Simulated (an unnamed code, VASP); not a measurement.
# Zn3S5: VASP beside the unnamed code

File INCAR:

```
SYSTEM = Zn3S5
PREC = Accurate
ENCUT = 600
EDIFF = 1E-6
ISMEAR = 0
SIGMA = 0.1
LREAL = .FALSE.
LASPH = .TRUE.
NELM = 100
ALGO = Normal
ISIF = 3
LWAVE = .FALSE.
LCHARG = .FALSE.
GGA = PE
IBRION = 2
NSW = 80
EDIFFG = -0.001
```

KPOINTS

```
regular mesh
0
G
  12 12 4
  0 0 0
```

File POSCAR:

```
Zn3S5
1.0
    3.8027091297      0.0000000000      0.0000000000
   -1.9013545649      3.2932427095      0.0000000000
    0.0000000000      0.0000000000     11.9641779246
Zn S
3 5
Direct
    0.6666666667      0.3333333333      0.8752936455
    0.3333333333      0.6666666667      0.1247063545
    0.0000000000      0.0000000000      0.5000000000
    0.0000000000      0.0000000000      0.0000000000
    0.6666666667      0.3333333333      0.2212938859
    0.6666666667      0.3333333333      0.3973698492
    0.3333333333      0.6666666667      0.7787061141
    0.3333333333      0.6666666667      0.6026301508
```

Input for the unnamed code:

```yaml
crystal:
  lattice:
    - [3.8027091297, 0.0, 0.0]
    - [-1.9013545649, 3.2932427095, 0.0]
    - [0.0, 0.0, 11.9641779246]
  atoms:
    - { symbol: Zn, position: [0.6666666667, 0.3333333333, 0.8752936455] }
    - { symbol: Zn, position: [0.3333333333, 0.6666666667, 0.1247063545] }
    - { symbol: Zn, position: [0.0, 0.0, 0.5] }
    - { symbol: S, position: [0.0, 0.0, 0.0] }
    - { symbol: S, position: [0.6666666667, 0.3333333333, 0.2212938859] }
    - { symbol: S, position: [0.6666666667, 0.3333333333, 0.3973698492] }
    - { symbol: S, position: [0.3333333333, 0.6666666667, 0.7787061141] }
    - { symbol: S, position: [0.3333333333, 0.6666666667, 0.6026301508] }
basis:
  ecutwfc: 420
kpoints:
  mp_grid: { grid: [12, 12, 4] }
hamiltonian:
  xc: pbe
scf:
  occupations: { method: gaussian, width: 0.1 }
output:
  forces: true
  stress: true
  eigenvalues: true
relax:
  adjacent_minimum: "off"
  f_tol: 0.001
  max_steps: 60
  cell: { stress_tol: 0.01 }
```

Alike in both runs: task relaxation of cell and atoms; functional PBE; k mesh 12 × 12 × 4; occupations gaussian, width 0.1 eV; no spin polarisation.

|  | VASP | unnamed code |
| --- | --- | --- |
| version | VASP 6.6.1 | unnamed code |
| potentials or method | VASP PAW PBE potentials, release 64 (Zn, S) | scalar-relativistic, plane waves, PAW |
| plane-wave cutoff (eV) | 600 | 420 |
| valence electrons in the cell | 66 | 66 |

VASP gave:

- gap on the k mesh at the Fermi level, each at its own relaxed structure (eV): none
- relaxed volume (Å³/atom): 18.74
- relaxed length of the cell vector where the two differ most in proportion (Å): 11.958

Q: What did the unnamed code give for the same quantities?

A: gap on the k mesh at the Fermi level, each at its own relaxed structure (eV): none; relaxed volume (Å³/atom): 18.73; relaxed length of the cell vector where the two differ most in proportion (Å): 11.964.

A gap of «none» marks a metal or a gap that the smearing closes.

How long it took:

- unnamed code: 75 s of wall time on 3 threads of an Intel Xeon at 2.5 GHz (Skylake/Cascade Lake), started by `dft run input.yaml --threads 3 --pin off --max-ram 7680MiB --backend cpu --events-out ev --progress --plain --runs-dir out`.

Each run was timed once on a shared host, so it is rough. The unnamed code's time covers its whole relaxation, of 3 steps. The unnamed code was a development build. These times show the scale of the cost.
